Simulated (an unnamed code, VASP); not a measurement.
One calculation of Ir, two programs

```
CELL_PARAMETERS angstrom
0.00000 2.02656 1.72258
2.02656 0.00000 1.72258
2.02656 2.02656 0.00000
ATOMIC_POSITIONS crystal
Ir 0.00000 0.00000 0.00000
```

Alike in both runs: task single point; functional LDA; k mesh 24 × 24 × 24; occupations gaussian, width 0.15 eV; no spin polarisation.

```csv
,VASP,unnamed code
version,VASP 6.6.1,unnamed code
potentials or method,"VASP PAW LDA potentials, release 64 (Ir_sv_GW)","scalar-relativistic, plane waves, PAW"
plane-wave cutoff (eV),560,420
valence electrons in the cell,17,17
```

The unnamed code gave:

| Item | Value |
| --- | --- |
| gap on the k mesh at the Fermi level (eV) | none |
| pressure (GPa) | -3.5 |
| traceless stress, the component that is largest in VASP (GPa) | 31.89 |

Q: What did VASP give for the same quantities?

A: gap on the k mesh at the Fermi level (eV): none; pressure (GPa): -3.9; traceless stress, the component that is largest in VASP (GPa): 31.72.

LDA's correlation is that of Perdew and Zunger in VASP and of Perdew and Wang (1992) in the unnamed code. A gap of «none» marks a metal or a gap that the smearing closes.

Neither program's run includes spin-orbit coupling.

Cost of the runs:

|  | VASP | unnamed code |
| --- | --- | --- |
| wall time | not given | 11 s |
| run on | 1 core | 1 thread |
| processor | Intel Xeon 6975P-C (Granite Rapids) | not recorded |
| launch command | `mpirun -np 1 vasp_std > vasp.out` | `dft run input.yaml --threads 1 --pin off --max-ram 1228MiB --backend cpu --events-out ev --progress --plain --runs-dir out` |

Each run was timed once on a shared host, so it is rough. A run may also have computed things that aren't shown. The unnamed code was a development build. These times show the scale of the cost.
